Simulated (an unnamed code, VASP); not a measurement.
# PbI2 in VASP and in the unnamed code

INCAR

```
SYSTEM = PbI2
PREC = Accurate ; ENCUT = 500
EDIFF = 1E-6 ; ISMEAR = 0
SIGMA = 0.02 ; LREAL = .False.
LASPH = .True. ; NELM = 120
ALGO = Normal ; ISIF = 2
LWAVE = .False. ; LCHARG = .False.
GGA = PE ; NBANDS = 21
GGA_COMPAT = .False.
```

KPOINTS

```
Automatic mesh
0
Gamma
  6 6 4
  0 0 0
```

POSCAR

```
PbI2
1.0
    4.6785475797      0.0000000000      0.0000000000
   -2.3392737899      4.0517410568      0.0000000000
    0.0000000000      0.0000000000      7.6903754617
Pb I
1 2
Direct
    0.0000000000      0.0000000000      0.0000000000
    0.3333333333      0.6666666667      0.2412822959
    0.6666666667      0.3333333333      0.7587177041
```

Input for the unnamed code:

```yaml
crystal:
  lattice:
    - [4.6785475797, 0.0, 0.0]
    - [-2.3392737899, 4.0517410568, 0.0]
    - [0.0, 0.0, 7.6903754617]
  atoms:
    - { symbol: Pb, position: [0.0, 0.0, 0.0] }
    - { symbol: I, position: [0.3333333333, 0.6666666667, 0.2412822959] }
    - { symbol: I, position: [0.6666666667, 0.3333333333, 0.7587177041] }
basis:
  ecutwfc: 420
kpoints:
  mp_grid: { grid: [6, 6, 4] }
hamiltonian:
  xc: pbe
scf:
  occupations: { method: gaussian, width: 0.02 }
  n_extra_bands: 12
output:
  forces: false
  stress: false
  eigenvalues: true
  optics: { e_range: [0, 14], sigma: 0.1, nscf_kmesh: { grid: [9, 9, 6] } }
checkpoint:
  read: start.run
  write: ck
  compress: false
  write_wavefunctions: false
  write_every: 100000
```

Alike in both runs: task single point; functional PBE; k mesh 6 × 6 × 4; occupations gaussian, width 0.02 eV; no spin polarisation.

```csv
,VASP,unnamed code
version,VASP 6.6.1,unnamed code
potentials or method,"VASP PAW PBE potentials, release 64 (Pb_d, I)","scalar-relativistic, plane waves, PAW"
plane-wave cutoff (eV),500,420
valence electrons in the cell,28,48
```

```csv
,VASP,unnamed code,unnamed code less VASP
gap on the k mesh at the Fermi level (eV),2.42,2.42,+0.001
least direct gap on the mesh (eV),2.51,2.51,0.000
```

VASP's potentials hold 28 valence electrons a cell and the unnamed code's 48, so a difference there can come from the potentials and not from the codes.

Spin-orbit coupling is off throughout.

Time and hardware:

|  | VASP | unnamed code |
| --- | --- | --- |
| wall time | not given | 133 s |
| run on | 1 core | 1 thread |
| processor | Intel Xeon 6975P-C (Granite Rapids) | Intel Xeon Platinum 8259CL (Skylake/Cascade Lake) |
| launch command | `mpirun -np 1 vasp_std > vasp.out` | `dft run input.yaml --threads 1 --pin off --max-ram 2560MiB --backend cpu --events-out ev --progress --plain --runs-dir out` |

Each run was timed once on a host shared with other jobs, which can slow it. A run may also have computed things that aren't shown. The unnamed code was a development build. These times show the scale of the cost.
